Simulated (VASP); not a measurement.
Runs of VASP 6.6.1 on CsPbBr3. The structure is that of space group Pm-3m (No. 221), or close to it. The cells are those of the table. 

| cell | smearing | gap on the mesh (eV) | pressure (GPa) |
| --- | --- | --- | --- |
| a = 5.942 Å, 5 atoms | tetrahedron | 1.68 | 0.6 |
| a = 5.752 Å, 5 atoms | gaussian 0.02 eV | 1.26 | 3.2 |
| a = 5.817 Å, 5 atoms | gaussian 0.02 eV | (a) | 2.2 |
| a = 6.062 Å, 5 atoms | gaussian 0.02 eV | (b) | -0.5 |
| a = 6.003 Å, 5 atoms | gaussian 0.02 eV | 1.79 | 0.0 |
| a = 5.942 Å, 5 atoms | gaussian 0.02 eV | 1.68 | 0.6 |
| a = 5.880 Å, 5 atoms | gaussian 0.02 eV | 1.56 | 1.3 |
| a = 6.120 Å, 5 atoms | gaussian 0.02 eV | (c) | -1.0 |

Alike in all rows: task single point; level PBE; potentials or basis VASP PAW PBE potentials, release 64 (Cs_sv, Pb_d, Br); no spin polarisation; k mesh 6 × 6 × 6; cutoff (eV) 520.

Estimate the missing entries.

(a) 1.42; (b) 1.88; (c) 1.96.

Caveats: spin-orbit coupling is left out, which moves the levels of the heavy elements; the cell stands under pressure (at least some runs).

A k mesh can miss the band edges, and the runs leave out spin-orbit coupling on Br, Cs, Pb.

Time and hardware: 8 timed runs behind this (PBE single point; inputs of 5 atoms) took 70 to 86 s of wall time each (median 76 s), on one MPI rank of Intel Xeon 8481C. Launch command: `mpirun -np 1 vasp_std > vasp.out`. The hosts were shared with other jobs.
